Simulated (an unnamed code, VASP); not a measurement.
# BaPtPbSe3: VASP beside the unnamed code

```
Ba Pt Pb Se
1.0
     5.39363    0.00000    0.00000
     0.00000    5.39363    0.00000
     0.00000    0.00000    6.23476
Ba Pt Pb Se
1 1 1 3
Cartesian
  0.0000 0.0000 0.0000
  2.6968 2.6968 0.0000
  2.6968 2.6968 3.1174
  0.0000 2.6968 1.0256
  2.6968 0.0000 5.2092
  0.0000 0.0000 3.1174
```

Alike in both runs: functional PBE; k mesh 2 × 2 × 2; occupations gaussian, width 0.15 eV; no spin polarisation.

The unnamed code relaxed the structure, and its values are those at the end. VASP's run is a single point on that final structure, the one shown.

|  | VASP | unnamed code |
| --- | --- | --- |
| version | VASP 6.6.1 | unnamed code |
| potentials or method | VASP PAW PBE potentials, release 64 (Ba_sv, Pt, Pb_d, Se) | scalar-relativistic, plane waves, PAW |
| plane-wave cutoff (eV) | 500 | 420 |
| valence electrons in the cell | 52 | 90 |

|  | VASP | unnamed code | unnamed code less VASP |
| --- | --- | --- | --- |
| gap on the k mesh at the Fermi level (eV) | none | none | - |
| pressure (GPa) | 0.4 | -0.1 | -0.53 |
| rms of the force components (eV/Å) | 0.032 | 0.009 | -0.0226 |

A gap of «none» marks a metal or a gap that the smearing closes. VASP's potentials hold 52 valence electrons a cell and the unnamed code's 90, so a difference there can come from the potentials and not from the codes.

The k mesh is coarse, so the values compare programs but aren't converged. Spin-orbit coupling is off throughout.

How long it took:

- unnamed code: 72 s of wall time on 1 thread of an AMD EPYC 7R43 (Zen 3), started by `dft run input.yaml --threads 1 --pin off --max-ram 2560MiB --backend cpu --events-out ev --progress --plain --runs-dir out`.

Each time is that of a single run on a host shared with other jobs, which can slow it. The unnamed code's time covers its whole relaxation, of 11 steps. The unnamed code was a development build. These times show the scale of the cost.
